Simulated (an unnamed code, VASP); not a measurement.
**K in VASP and in the unnamed code**

```
K
1.0
     2.38759   -4.10267   -0.02626
     2.38726    4.10248    0.04230
     0.02570    0.06617    7.85054
K
2
Direct
  0.81777 0.17224 0.24977
  0.18223 0.82776 0.75023
```

Change from the starting cell: all atoms moved at random, cell strained at random.

Alike in both runs: task single point; functional PBEsol; k mesh 10 × 10 × 6; occupations gaussian, width 0.1 eV; no spin polarisation.

|  | VASP | unnamed code |
| --- | --- | --- |
| version | VASP 6.6.1 | unnamed code |
| potentials or method | VASP PAW PBE potentials, release 64 (K_sv), cutoff 520 eV | scalar-relativistic, plane waves, PAW |
| valence electrons in the cell | 18 | 18 |

```csv
,VASP,unnamed code,unnamed code less VASP
gap on the k mesh at the Fermi level (eV),none,none,-
pressure (GPa),-0.3,-0.2,+0.01
"traceless stress, the component that is largest in VASP (GPa)",-0.06,-0.06,0.000
rms of the force components (eV/Å),0.005,0.005,0.0000
```

VASP's potentials were made for PBE, not for PBEsol. Atom by atom the forces differ by 0.000 eV/Å (rms over components). A gap of «none» marks a metal or a gap that the smearing closes. With one functional, cell and mesh, what is left measures potentials, basis and numerics.

Cost of the runs:

- unnamed code: 34 s of wall time on 1 thread (processor not recorded), started by `dft run input.yaml --threads 1 --pin off --max-ram 1331MiB --backend cpu --events-out ev --progress --plain --runs-dir out`.

Each run was timed once on a host shared with other jobs, which can slow it. A time includes anything else that the run computed. The unnamed code was a development build.
